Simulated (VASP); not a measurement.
Set up this calculation in VASP 6.6.1, as the native input.

```
Task                   : single point
Functional             : PBE
Potentials or basis    : VASP PAW PBE potentials, release 64 (Pm, Bi_d)
Cutoff                 : 600 eV
k mesh                 : 8 × 8 × 8
Occupations            : gaussian, width 0.05 eV
Spin                   : collinear spin, ferromagnetic start
Starting moments       : [5.42, 0.0] μB
Hubbard terms          : Pm f U = 6.0 eV
Dipole correction      : no
Further INCAR settings : ALGO = Normal; EDIFF = 1e-06; NBANDS = 26
```

The structure of PmBi lies in POSCAR:

```
PmBi
1.0
    4.0776354791      0.0000000000      0.0000000000
    0.0000000000      4.0776354791      0.0000000000
    0.0000000000      0.0000000000      4.0776354791
Pm Bi
1 1
Direct
    0.0000000000      0.0000000000      0.0000000000
    0.5000000000      0.5000000000      0.5000000000
```

The input as run:

INCAR

```
PREC = Accurate
ENCUT = 600
EDIFF = 1E-6
ISMEAR = 0
SIGMA = 0.05
LREAL = False
LASPH = True
NELM = 200
ALGO = Normal
ISIF = 2
LWAVE = False
LCHARG = True
ISPIN = 2
MAGMOM = 5.42 0
LORBIT = 11
LMAXMIX = 6
LDAU = True
LDAUTYPE = 2
LDAUL = 3 -1
LDAUU = 6 0
LDAUJ = 0 0
LDAUPRINT = 1
GGA = PE
LELF = True
LVHAR = True
NBANDS = 26
GGA_COMPAT = False
```

KPOINTS

```
Automatic mesh
0
Gamma
  8 8 8
```

Potentials or basis: VASP PAW PBE potentials, release 64 (Pm, Bi_d).

Command:

```console
$ cat potpaw_PBE.64/Pm/POTCAR potpaw_PBE.64/Bi_d/POTCAR > POTCAR
$ mpirun -np 1 vasp_std > vasp.out
```

Results of the run:

The pressure is -3.4 GPa and the net moment is 4.47 μB per cell. The site moments are Pm +4.17; Bi -0.04 μB and the valence electrons inside the program's atomic spheres are Pm 12.13; Bi 12.90.

Caveat: the magnetic or orbital state may not be the lowest; the cell stands under tension; the U is typed as a test and isn't derived for this compound.

It took 9 min on 1 thread of Intel Xeon 8259CL, with other jobs on the host, peak memory 0.33 GiB.
